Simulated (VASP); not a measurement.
# BP in VASP: notebook, part 2 of 2

VASP 6.6.1. The steps go on from the part before.

### Step 4. Single point, PBE+D3(BJ) (layers slid over each other, then relaxed in part)

Input file INCAR:

```
SYSTEM = BP
PREC = Accurate
ENCUT = 420
EDIFF = 1E-6
ISMEAR = 0
SIGMA = 0.05
LREAL = .FALSE.
LASPH = .TRUE.
NELM = 120
ALGO = Normal
ISIF = 2
LWAVE = .FALSE.
LCHARG = .FALSE.
LDIPOL = .TRUE.
IDIPOL = 3
DIPOL = 0.5 0.5 0.365
GGA = PE
IVDW = 12
NBANDS = 16
GGA_COMPAT = .FALSE.
NELMDL = -8
```

Input file KPOINTS:

```
regular mesh
0
G
  9 9 1
  0 0 0
```

Input file POSCAR:

```
BP
1.0
    3.2059829897      0.0000000000      0.0000000000
   -1.6029914949      2.7764627132      0.0000000000
    0.0000000000      0.0000000000     17.5000000000
B P
2 2
Direct
    0.3333333333      0.6666666667      0.2568065657
    0.8333333333      1.0000000000      0.4724178641
    0.6666666667      0.3333333333      0.2571428571
    0.5000000000      1.3333333333      0.4720496403
```

Started as:

```sh
$ cat potpaw_PBE.64/B/POTCAR potpaw_PBE.64/P/POTCAR > POTCAR
$ mpirun -np 1 vasp_std > vasp.out
```

Wall time 100 s (1 thread of Intel Xeon 8481C, shared host); peak memory 0.28 GiB.

Results (log left out):

```yaml
Free_energy: -24.9947 eV
Largest_force: 0.039 eV/Å
Band_gap_on_the_k_mesh: 0.41 eV
Dispersion_energy_per_atom: -0.173 eV
```

Forces in eV/Å, atoms in the order of the input:
```
B   -0.030  0.012 -0.001
B    0.029 -0.012  0.000
P    0.039 -0.007  0.000
P   -0.038  0.007  0.001
```

Levels at points of the mesh, in eV from the valence-band top:
```csv
k point,band 4,band 5,band 6,band 7,band 8,band 9,band 10,band 11,band 12,band 13
"(0.00, 0.00, 0.00)",-3.98,-2.02,-2.00,-1.99,-1.98,3.38,4.23,4.29,4.30,4.34
```

Caveat: the cell differs from its parent crystal (layers slid over each other, then relaxed in part); semilocal functionals underestimate gaps, and a narrow one can read as zero.

### Step 5. Single point, PBE+D3(BJ) (layers slid over each other, then relaxed in part)

Input file INCAR:

```
  ALGO = Normal
  DIPOL = 0.5 0.5 0.367
  EDIFF = 1E-6
  ENCUT = 420
  GGA = PE
  GGA_COMPAT = False
  IDIPOL = 3
  ISIF = 2
  ISMEAR = 0
  IVDW = 12
  LASPH = True
  LCHARG = False
  LDIPOL = True
  LREAL = False
  LWAVE = False
  NBANDS = 16
  NELM = 120
  NELMDL = -8
  PREC = Accurate
  SIGMA = 0.05
```

Input file KPOINTS:

```
k-points
0
Gamma
  9 9 1
```

Input file POSCAR:

```
BP
1.0
    3.2059829897      0.0000000000      0.0000000000
   -1.6029914949      2.7764627132      0.0000000000
    0.0000000000      0.0000000000     17.5000000000
B P
2 2
Direct
    0.3333333333      0.6666666667      0.2571003083
    0.5000000000      1.3333333333      0.4766058755
    0.6666666667      0.3333333333      0.2571428571
    0.1666666667      1.6666666667      0.4765279781
```

Potentials or basis: VASP PAW PBE potentials, release 64 (B, P).

Started as:

```sh
$ cat potpaw_PBE.64/B/POTCAR potpaw_PBE.64/P/POTCAR > POTCAR
$ mpirun -np 1 vasp_std > vasp.out
```

OUTCAR:

```text
EDIFF = 1E-6
   ENCUT = 420
   GGA = PE
   ISIF = 2
   ISMEAR = 0
   IVDW = 12
   LASPH = True
   LREAL = False
   NELM = 120
   NELMDL = -8
   PREC = Accurate
 IVDW          = 12

 ion  position               nearest neighbor table
   1  0.333  0.667  0.257-   3 1.85   3 1.85   3 1.85
   2  0.500  0.333  0.477-   4 1.85   4 1.85   4 1.85
   3  0.667  0.333  0.257-   1 1.85   1 1.85   1 1.85
   4  0.167  0.667  0.477-   2 1.85   2 1.85   2 1.85

  LATTYP: Found a hexagonal cell.
 ALAT       =     3.2059829897
 C/A-ratio  =     5.4585442456

  Lattice vectors:

 A1 = (   3.2059829897,   0.0000000000,   0.0000000000)
 A2 = (  -1.6029914949,   2.7764627132,   0.0000000000)
 A3 = (   0.0000000000,   0.0000000000,  17.5000000000)

Analysis of symmetry for initial positions (statically):
=====================================================================
 Subroutine PRICEL returns:
 Original cell was already a primitive cell.

 Routine SETGRP: Setting up the symmetry group for a
 hexagonal supercell.

 Subroutine GETGRP returns: Found  1 space group operations
 (whereof  1 operations were pure point group operations)
 out of a pool of 24 trial point group operations.

The static configuration has the point symmetry C_1 .

Analysis of symmetry for dynamics (positions and initial velocities):
=====================================================================
 Subroutine PRICEL returns:
 Original cell was already a primitive cell.

 Routine SETGRP: Setting up the symmetry group for a
 hexagonal supercell.

 Subroutine GETGRP returns: Found  1 space group operations
 (whereof  1 operations were pure point group operations)
 out of a pool of 24 trial point group operations.

The dynamic configuration has the point symmetry C_1 .

 Subroutine INISYM returns: Found  1 space group operations
 (whereof  1 operations are pure point group operations),
 and found     1 'primitive' translations
[... 126 lines left out ...]
   AEXX    =    0.0000 exact exchange contribution
   IVDW    =    12    specifies the selected vdW correction
   LEPSILON=     F    determine dielectric tensor
   LRPA    =     F    only Hartree local field effects (RPA)
 non-spin polarized calculation
 Gauss-broadening in eV      SIGMA  =   0.05
  energy-cutoff  :      420.00
  volume of cell :      155.77
 maximum number of plane-waves:      3119
 NGX is ok and might be reduce to    24
   NGX = 11   NGY = 11   NGZ = 59

 dipolmoment           0.000000      0.000000      0.000003 electrons x Angstroem

 number of electron      16.0000002 magnetization

 dipolmoment           0.000000      0.000000     -0.000001 electrons x Angstroem

 Free energy of the ion-electron system (eV)
  ---------------------------------------------------
  ext. energy  EPLUGINS =         0.00000000
  ---------------------------------------------------
  free energy    TOTEN  =       -24.30711015 eV

  energy without entropy =      -24.30711015  energy(sigma->0) =      -24.30711015

 E-fermi :  -1.2566     XC(G=0):  -4.3878

 val. band max:       -1.4764047571   @ k =   0.3333   0.3333   0.0000
 cond. band min:      -0.5396045064   @ k =   0.3333   0.3333   0.0000
 fundamental gap:      0.9368002508
 Fermi energy:        -1.2565631023

 k-point     1 :       0.0000    0.0000    0.0000
  band No.  band energies     occupation
      1     -15.2361      2.00000
      2     -15.0950      2.00000
      3      -6.1110      2.00000
      4      -5.1199      2.00000
      5      -3.1124      2.00000
      6      -3.1065      2.00000
[... 433 lines left out ...]
      3      -8.7783      2.00000
      4      -8.6936      2.00000
      5      -5.6467      2.00000
      6      -5.5905      2.00000
[... 8 lines left out ...]
     15       6.6267      0.00000
     16       7.0881      0.00000

 [... further k-points ...]

------------------------ aborting loop because EDIFF is reached ----------------------------------------

 vacuum level on the upper side and lower side of the slab       (xc-potential included)        -0.112        -0.112

 Edisp (eV)   -0.68105

 E8    (eV) :    -0.2557

  FORCE on cell =-STRESS in cart. coord.  units (eV):
  Direction    XX          YY          ZZ          XY          YZ          ZX
  --------------------------------------------------------------------------------------
  -------------------------------------------------------------------------------------
  Total      -0.29460    -0.32154    -0.01685     0.03462     0.02435    -0.07385
  in kB      -3.03003    -3.30718    -0.17335     0.35610     0.25049    -0.75952
  external pressure =       -2.17 kB  Pullay stress =        0.00 kB

 VOLUME and BASIS-vectors are now :
 -----------------------------------------------------------------------------
  energy-cutoff  :      420.00
  volume of cell :      155.77
      direct lattice vectors                 reciprocal lattice vectors
     3.205982990  0.000000000  0.000000000     0.311916814  0.180085257  0.000000000
    -1.602991495  2.776462713  0.000000000     0.000000000  0.360170513  0.000000000
     0.000000000  0.000000000 17.500000000     0.000000000  0.000000000  0.057142857

 POSITION                                       TOTAL-FORCE (eV/Angst)
 -----------------------------------------------------------------------------------
     -0.00000      1.85098      4.49926         0.010426      0.002296     -0.000651
      1.06866      0.92549      8.34060        -0.010423     -0.002291     -0.000791
      1.60299      0.92549      4.50000         0.008804     -0.008639      0.000533
     -0.53433      1.85098      8.33924        -0.008808      0.008634      0.000909
 -----------------------------------------------------------------------------------
    total drift:                               -0.000000     -0.000000     -0.000071

  FREE ENERGIE OF THE ION-ELECTRON SYSTEM (eV)
  ---------------------------------------------------
  free  energy   TOTEN  =       -24.9881585660 eV

  energy  without entropy=      -24.9881585660  energy(sigma->0) =      -24.98815857

 vacuum level on the upper side and lower side of the slab         3.595         3.596
```

OSZICAR:

```text
N       E                     dE             d eps       ncg     rms          rms(c)
DAV:   1     0.697297394546E+02    0.69730E+02   -0.49263E+03  1312   0.634E+02
DAV:   2    -0.193515166832E+02   -0.89081E+02   -0.79323E+02  1880   0.138E+02
DAV:   3    -0.258720298189E+02   -0.65205E+01   -0.64437E+01  1768   0.422E+01
[... 16 lines left out ...]
DAV:  20    -0.243070888445E+02   -0.50731E-04   -0.47648E-06  1768   0.102E-02    0.102E-02
DAV:  21    -0.243070988912E+02   -0.10047E-04   -0.68431E-07  1512   0.359E-03    0.704E-04
DAV:  22    -0.243071082499E+02   -0.93587E-05   -0.69200E-07  1472   0.249E-03    0.240E-03
DAV:  23    -0.243071097403E+02   -0.14903E-05   -0.56770E-08  1336   0.854E-04    0.541E-04
DAV:  24    -0.243071101487E+02   -0.40847E-06   -0.23305E-08  1240   0.549E-04
   1 F= -.24988159E+02 E0= -.24988159E+02  d E =-.279961E-11
```

Wall time 4.3 min (1 thread of Intel Xeon 8481C, shared host); peak memory 0.27 GiB.

Results:

```yaml
Free_energy: -24.9882 eV
Largest_force: 0.012 eV/Å
Band_gap_on_the_k_mesh: 0.94 eV
Dispersion_energy_per_atom: -0.170 eV
```

Forces in eV/Å, atoms in the order of the input:
```
B    0.010  0.002 -0.001
B   -0.010 -0.002 -0.001
P    0.009 -0.009  0.001
P   -0.009  0.009  0.001
```

Caveat: the cell differs from its parent crystal (layers slid over each other, then relaxed in part).

### Step 6. Overview

| task | cell | cutoff (eV) | atoms held fixed (from 0) | gap on the mesh (eV) | largest force (eV/Å) |
| --- | --- | --- | --- | --- | --- |
| relaxation of the atoms | atoms relaxed, atomic positions A | 450 | [2] | 0.94 | - |
| single point | as given, atomic positions B | 420 | - | 0.41 | 0.04 |
| single point | as given, atomic positions C | 420 | - | 0.41 | 0.04 |
| single point | as given, atomic positions D | 420 | - | 0.94 | 0.01 |

Alike in all rows: level PBE+D3(BJ); potentials or basis VASP PAW PBE potentials, release 64 (B, P); no spin polarisation; k mesh 9 × 9 × 1; smearing gaussian 0.05 eV.

Caveats: semilocal functionals underestimate gaps, and a narrow one can read as zero (at least some runs).

Total energies depend on the potentials used, so only differences within one code and one set of settings carry meaning.
